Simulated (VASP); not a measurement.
# ZrH2 (Fm-3m) in VASP: a series of runs

ZrH2 is run at these levels: LDA; tasks: single point.

Program: VASP 6.6.1. These are calculated values, not measurements. Logs are shortened: lines on timing, memory, paths and dates and some standing lists are left out, and cuts for length are marked.

## 1. The cell of the first run

The structure is cubic, space group Fm-3m (No. 225). The conventional cell has a = 4.643 Å, b = 4.643 Å, c = 4.643 Å, α = 90.00°, β = 90.00°, γ = 90.00°. Zr (site symmetry m-3m) has 8 H at 2.01 Å within 2.7 Å. H (site symmetry -43m) has 4 Zr at 2.01 Å and 6 H at 2.32 Å within 2.7 Å.

## 2. Single point, LDA

INCAR reads:

```
PREC = Accurate
ENCUT = 500
EDIFF = 1E-6
ISMEAR = -1
SIGMA = 0.1
LREAL = F
LASPH = T
NELM = 120
ALGO = Normal
ISIF = 2
LWAVE = F
LCHARG = F
GGA = CA
NBANDS = 14
GGA_COMPAT = F
```

KPOINTS reads:

```
regular mesh
0
Gamma
  9 9 9
```

POSCAR reads:

```
ZrH2
1.0
    0.0000000000      2.3216371284      2.3216371284
    2.3216371284      0.0000000000      2.3216371284
    2.3216371284      2.3216371284      0.0000000000
Zr H
1 2
Direct
    0.0000000000      0.0000000000      0.0000000000
    0.7500000000      0.7500000000      0.7500000000
    0.2500000000      0.2500000000      0.2500000000
```

Potentials or basis: VASP PAW LDA potentials, release 64 (Zr_sv, H).

Command:

```console
$ cat potpaw_LDA.64/Zr_sv/POTCAR potpaw_LDA.64/H/POTCAR > POTCAR
$ mpirun -np 1 vasp_std > vasp.out
```

OUTCAR:

```text
PREC = Accurate
   ENCUT = 500
   EDIFF = 1E-6
   ISMEAR = -1
   LREAL = F
   LASPH = T
   NELM = 120
   ISIF = 2
   GGA = CA

 ion  position               nearest neighbor table
   1  0.000  0.000  0.000-   2 2.01   2 2.01   2 2.01   2 2.01   3 2.01   3 2.01   3 2.01   3 2.01

   2  0.750  0.750  0.750-   1 2.01   1 2.01   1 2.01   1 2.01
   3  0.250  0.250  0.250-   1 2.01   1 2.01   1 2.01   1 2.01

  LATTYP: Found a face centered cubic cell.
 ALAT       =     4.6432742568

  Lattice vectors:

 A1 = (   0.0000000000,   2.3216371284,   2.3216371284)
 A2 = (   2.3216371284,   0.0000000000,   2.3216371284)
 A3 = (   2.3216371284,   2.3216371284,   0.0000000000)

Analysis of symmetry for initial positions (statically):
=====================================================================
 Subroutine PRICEL returns:
 Original cell was already a primitive cell.

 Routine SETGRP: Setting up the symmetry group for a
 face centered cubic supercell.

 Subroutine GETGRP returns: Found 48 space group operations
 (whereof 48 operations were pure point group operations)
 out of a pool of 48 trial point group operations.

The static configuration has the point symmetry O_h .

Analysis of symmetry for dynamics (positions and initial velocities):
=====================================================================
 Subroutine PRICEL returns:
 Original cell was already a primitive cell.

 Routine SETGRP: Setting up the symmetry group for a
 face centered cubic supercell.

 Subroutine GETGRP returns: Found 48 space group operations
 (whereof 48 operations were pure point group operations)
 out of a pool of 48 trial point group operations.

The dynamic configuration has the point symmetry O_h .

 Subroutine INISYM returns: Found 48 space group operations
 (whereof 48 operations are pure point group operations),
 and found     1 'primitive' translations

----------------------------------------------------------------------------------------

                                     Primitive cell

  volume of cell :      25.0272

  direct lattice vectors                    reciprocal lattice vectors
     0.000000000  2.321637128  2.321637128    -0.215365267  0.215365267  0.215365267
     2.321637128  0.000000000  2.321637128     0.215365267 -0.215365267  0.215365267
     2.321637128  2.321637128  0.000000000     0.215365267  0.215365267 -0.215365267

  length of vectors
     3.283290714  3.283290714  3.283290714     0.373023585  0.373023585  0.373023585

  position of ions in fractional coordinates (direct lattice)
     0.000000000  0.000000000  0.000000000
     0.750000000  0.750000000  0.750000000
     0.250000000  0.250000000  0.250000000

  ion indices of the primitive-cell ions
   primitive index   ion index
                 1           1
                 2           2
                 3           3

----------------------------------------------------------------------------------------

 KPOINTS: regular mesh

Automatic generation of k-mesh.
 Grid dimensions read from file:
 generate k-points for:    9    9    9

 Generating k-lattice:

  Cartesian coordinates                     Fractional coordinates (reciprocal lattice)
    -0.023929474  0.023929474  0.023929474     0.111111111  0.000000000  0.000000000
     0.023929474 -0.023929474  0.023929474     0.000000000  0.111111111  0.000000000
     0.023929474  0.023929474 -0.023929474     0.000000000  0.000000000  0.111111111

  Length of vectors
     0.041447065  0.041447065  0.041447065

  Shift w.r.t. Gamma in fractional coordinates (k-lattice)
     0.000000000  0.000000000  0.000000000

 Subroutine IBZKPT returns following result:
 ===========================================

 Found     35 irreducible k-points:

 Following reciprocal coordinates:
            Coordinates               Weight
  0.000000  0.000000  0.000000      1.000000
  0.111111  0.000000  0.000000      8.000000
  0.222222  0.000000  0.000000      8.000000
  0.333333  0.000000  0.000000      8.000000
  0.444444  0.000000  0.000000      8.000000
  0.111111  0.111111  0.000000      6.000000
[... 16 lines left out ...]
 -0.333333  0.333333  0.000000     12.000000
  0.444444  0.444444  0.000000      6.000000
 [... further k-points ...]
   k-points           NKPTS =     35   k-points in BZ     NKDIM =     35   number of bands    NBANDS=     14
   number of dos      NEDOS =    301   number of ions     NIONS =      3
   total plane-waves  NPLWV =  13824
   dimension x,y,z NGX =    24 NGY =   24 NGZ =   24
   dimension x,y,z NGXF=    48 NGYF=   48 NGZF=   48
   ions per type =               1   2
   NGX,Y,Z   is equivalent  to a cutoff of  12.15, 12.15, 12.15 a.u.
   NGXF,Y,Z  is equivalent  to a cutoff of  24.30, 24.30, 24.30 a.u.
 SYSTEM =  unknown system
   PREC   = accura    normal or accurate (medium, high low for compatibility)
   ISTART =      0    job   : 0-new  1-cont  2-samecut
   ICHARG =      2    charge: 1-file 2-atom 10-const
   ISPIN  =      1    spin polarized calculation?
   LNONCOLLINEAR =      F non collinear calculations
   LSORBIT =      F    spin-orbit coupling
   LASPH  =      T    aspherical Exc in radial PAW
   ENCUT  =  500.0 eV  36.75 Ry    6.06 a.u.   5.99  5.99  5.99*2*pi/ulx,y,z
   NELM   =    120;   NELMIN=  2; NELMDL= -5     # of ELM steps
   EDIFF  = 0.1E-05   stopping-criterion for ELM
   LREAL  =      F    real-space projection
   EDIFFG = 0.1E-04   stopping-criterion for IOM
   NSW    =      0    number of steps for IOM
   IBRION =     -1    ionic relax: 0-MD 1-quasi-New 2-CG
   NFREE  =      0    steps in history (QN), initial steepest desc. (CG)
   ISIF   =      2    stress and relaxation
   ISYM   =      2    0-nonsym 1-usesym 2-fastsym
   POTIM  = 0.5000    time-step for ionic-motion
   TEBEG  =    0.0;   TEEND  =   0.0 temperature during run
   PSTRESS=    0.0 pullay stress
   NELECT =      14.0000    total number of electrons
   NUPDOWN=      -1.0000    fix difference up-down
   EMIN   =  10.00;   EMAX   =-10.00  energy-range for DOS
   EFERMI =   0.00;   METHOD = LEGACY
   ISMEAR =    -1;   SIGMA  =   0.10  broadening in eV -4-tet -1-fermi 0-gaus
   EFERMI_NEDOS =   21; number of points for ismear=-14 and -15
   IALGO  =     38    algorithm
   IMIX   =      4    mixing-type and parameters
     AMIX     =   0.40;   BMIX     =  1.00
     AMIX_MAG =   1.60;   BMIX_MAG =  1.00
  volume/ion in A,a.u.               =       8.34        56.30
  Fermi-wavevector in a.u.,A,eV,Ry     =   1.348900  2.549052 24.756234  1.819532
  Thomas-Fermi vector in A             =   2.476531
   LORBIT       =      0    0 simple, 1 ext, 2 COOP (PROOUT), +10 PAW based schemes
   GGA     = CA    functional components
   LHFCALC =     F    Hartree Fock is set to
   AEXX    =    0.0000 exact exchange contribution
   IVDW    =     0    specifies the selected vdW correction
   LEPSILON=     F    determine dielectric tensor
   LRPA    =     F    only Hartree local field effects (RPA)
 non-spin polarized calculation
  energy-cutoff  :      500.00
  volume of cell :       25.03
 maximum number of plane-waves:       650
   NGX = 11   NGY = 11   NGZ = 11

 number of electron      14.0000001 magnetization

 Free energy of the ion-electron system (eV)
  ---------------------------------------------------
  ext. energy  EPLUGINS =         0.00000000
  ---------------------------------------------------
  free energy    TOTEN  =       -18.25531994 eV

  energy without entropy =      -18.21656644  energy(sigma->0) =      -18.23594319

 E-fermi :   9.3390     XC(G=0): -11.8597

 val. band max:        9.3306852829   @ k =  -0.1111   0.1111   0.0000
 cond. band min:       9.3940954134   @ k =  -0.4444   0.1111   0.0000
 fundamental gap:      0.0634101306
 Fermi energy:         9.3389725728

 k-point     1 :       0.0000    0.0000    0.0000
  band No.  band energies     occupation
      1     -39.3602      2.00000
      2     -17.1693      2.00000
      3     -17.1693      2.00000
      4     -17.1693      2.00000
      5      -0.6049      2.00000
      6       8.1104      1.99999
      7       8.9686      1.95190
      8       8.9686      1.95190
      9       8.9686      1.95190
     10      11.9244      0.00000
     11      11.9244      0.00000
     12      21.0700      0.00000
     13      22.1591      0.00000
     14      22.1591      0.00000

 k-point     2 :       0.1111    0.0000    0.0000
  band No.  band energies     occupation
      1     -39.3455      2.00000
      2     -17.2915      2.00000
      3     -17.1832      2.00000
      4     -17.1832      2.00000
      5      -0.2587      2.00000
      6       6.4322      2.00000
      7       9.1421      1.75500
      8       9.1421      1.75500
      9      11.0772      0.00000
     10      11.7548      0.00000
     11      11.7548      0.00000
     12      19.1708      0.00000
     13      22.8974      0.00000
     14      22.8974      0.00000

 k-point     3 :       0.2222    0.0000    0.0000
  band No.  band energies     occupation
      1     -39.3081      2.00000
      2     -17.5895      2.00000
      3     -17.2180      2.00000
      4     -17.2180      2.00000
      5       0.5958      2.00000
      6       5.0415      2.00000
      7       9.4093      0.66197
      8       9.4093      0.66197
      9      11.6948      0.00000
     10      11.6948      0.00000
     11      13.4952      0.00000
     12      17.7915      0.00000
     13      23.3281      0.00000
     14      24.8265      0.00000

 k-point     4 :       0.3333    0.0000    0.0000
  band No.  band energies     occupation
      1     -39.2650      2.00000
      2     -17.9110      2.00000
      3     -17.2573      2.00000
      4     -17.2573      2.00000
      5       1.3482      2.00000
      6       4.6233      2.00000
      7       9.3160      1.11460
      8       9.3160      1.11460
      9      12.4034      0.00000
     10      12.4034      0.00000
     11      14.3984      0.00000
     12      18.0857      0.00000
     13      20.8337      0.00000
     14      23.9341      0.00000

 k-point     5 :       0.4444    0.0000    0.0000
  band No.  band energies     occupation
      1     -39.2367      2.00000
      2     -18.1122      2.00000
      3     -17.2827      2.00000
      4     -17.2827      2.00000
      5       1.5180      2.00000
      6       5.0387      2.00000
      7       9.1212      1.79651
      8       9.1212      1.79651
      9      13.3423      0.00000
     10      13.3423      0.00000
     11      14.2437      0.00000
[... 276 lines left out ...]
 k-point    22 :      -0.4444    0.3333    0.0000
  band No.  band energies     occupation
      1     -39.1971      2.00000
      2     -17.9843      2.00000
      3     -17.6424      2.00000
      4     -17.4234      2.00000
      5       2.7647      2.00000
      6       4.2677      2.00000
      7       6.6151      2.00000
      8      11.6247      0.00000
      9      13.3627      0.00000
     10      14.1813      0.00000
     11      15.5431      0.00000
     12      19.1133      0.00000
     13      19.5465      0.00000
     14      20.1035      0.00000

 k-point    23 :      -0.3333    0.3333    0.0000
  band No.  band energies     occupation
      1     -39.2013      2.00000
      2     -17.8319      2.00000
      3     -17.8127      2.00000
      4     -17.3758      2.00000
      5       2.9399      2.00000
      6       4.0138      2.00000
      7       7.1601      2.00000
      8      11.1189      0.00000
      9      12.3634      0.00000
     10      14.1676      0.00000
     11      16.4632      0.00000
     12      17.9740      0.00000
     13      19.8612      0.00000
     14      21.5269      0.00000

 k-point    24 :       0.4444    0.4444    0.0000
  band No.  band energies     occupation
      1     -39.1962      2.00000
      2     -18.0924      2.00000
      3     -17.4737      2.00000
      4     -17.4737      2.00000
      5       2.3988      2.00000
      6       4.5454      2.00000
      7       6.1062      2.00000
      8      13.3439      0.00000
      9      13.3439      0.00000
     10      13.6507      0.00000
     11      17.2901      0.00000
     12      17.2901      0.00000
     13      19.1123      0.00000
     14      20.3019      0.00000

 [... further k-points ...]

------------------------ aborting loop because EDIFF is reached ----------------------------------------

  FORCE on cell =-STRESS in cart. coord.  units (eV):
  Direction    XX          YY          ZZ          XY          YZ          ZX
  --------------------------------------------------------------------------------------
  -------------------------------------------------------------------------------------
  Total        1.5960081      1.5960081      1.5960081      0.0000000      0.0000000      0.0000000
  in kB      102.1721768    102.1721768    102.1721768      0.0000000      0.0000000      0.0000000
  external PRESSURE =     102.1721768 kB  Pullay stress =       0.0000000 kB

 VOLUME and BASIS-vectors are now :
 -----------------------------------------------------------------------------
  energy-cutoff  :      500.00
  volume of cell :       25.03
      direct lattice vectors                 reciprocal lattice vectors
     0.000000000  2.321637128  2.321637128    -0.215365267  0.215365267  0.215365267
     2.321637128  0.000000000  2.321637128     0.215365267 -0.215365267  0.215365267
     2.321637128  2.321637128  0.000000000     0.215365267  0.215365267 -0.215365267

 POSITION                                       TOTAL-FORCE (eV/Angst)
 -----------------------------------------------------------------------------------
      0.00000      0.00000      0.00000        -0.000000      0.000000     -0.000000
      3.48246      3.48246      3.48246         0.000000      0.000000      0.000000
      1.16082      1.16082      1.16082        -0.000000     -0.000000     -0.000000
 -----------------------------------------------------------------------------------
    total drift:                               -0.000000      0.000000      0.000000

  FREE ENERGIE OF THE ION-ELECTRON SYSTEM (eV)
  ---------------------------------------------------
  free  energy   TOTEN  =       -18.2553199375 eV

  energy  without entropy=      -18.2165664372  energy(sigma->0) =      -18.23594319
```

It took 5.2 s on 1 thread of Intel Xeon Platinum 8559C (Emerald Rapids), shared host; peak memory 0.13 GiB.

Results:

```
Free energy            : -18.2553 eV
Pressure               : 10.2 GPa
Band gap on the k mesh : zero (bands 7 and 8 overlap by 0.52 eV)
```

Levels at points of the mesh, in eV from the Fermi level:
```tsv
k point	band 3	band 4	band 5	band 6	band 7	band 8	band 9	band 10	band 11	band 12
(0.00, 0.00, 0.00)	-26.51	-26.51	-9.94	-1.23	-0.37	-0.37	-0.37	2.59	2.59	11.73
```

Caveat: the cell stands under pressure.

[end of part 1 of 2]

The gap in the log of VASP goes by the Fermi energy; the results here count the filled bands.